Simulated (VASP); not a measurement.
Input of a VASP 6.6.1 run:

INCAR

```
SYSTEM = Ca3GdCu
PREC = Accurate
ENCUT = 520
EDIFF = 1E-6
ISMEAR = -1
SIGMA = 0.0513
LREAL = .False.
LASPH = .True.
NELM = 150
ALGO = Normal
ISIF = 2
LWAVE = .False.
LCHARG = .False.
ISPIN = 2
MAGMOM = 8.04 0.02 0.12 0.12 0.16
LORBIT = 11
LMAXMIX = 6
GGA = PE
NBANDS = 42
```

Contents of KPOINTS:

```
Automatic mesh
0
Gamma
  6 6 6
  0 0 0
```

The input POSCAR:

```
Ca3GdCu
1.0
    0.0000000000      4.4747959800      0.0000000000
    4.4747959800      0.0000000000      0.0000000000
    2.2373974900      2.2373974900     -5.7212529400
Gd Cu Ca
1 1 3
Direct
    0.1160900000      0.1160900000      0.7678200000
    0.5141000000      0.5141000000      0.9718000000
    0.8662700000      0.3662700000      0.2674600000
    0.3662700000      0.8662700000      0.2674600000
    0.7359000000      0.7359000000      0.5282000000
```

Potentials or basis: VASP PAW PBE potentials, release 64 (Gd, Cu, Ca_sv).

Launch:

```console
$ cat potpaw_PBE.64/Gd/POTCAR potpaw_PBE.64/Cu/POTCAR potpaw_PBE.64/Ca_sv/POTCAR > POTCAR
$ mpirun -np 1 vasp_std > vasp.out
```

(1) What does it give for the largest force?

(2) What does it give for the site moments?

(3) What does it give for the pressure?

Results:

(1) 2.546 eV/Å.

(2) Gd +7.01; Cu +0.02; Ca +0.11, +0.17 (each value once) μB.

(3) 15.1 GPa.

Caveat: the cell stands under pressure; forces of over 1 eV/Å act on the atoms, so gaps and moduli don't describe the material at rest.

Timing: the PBE single point behind this (5 atoms in its input) took 30 min on one MPI rank of Intel Xeon Platinum 8488C (Sapphire Rapids). The host was shared, so the time is rough.
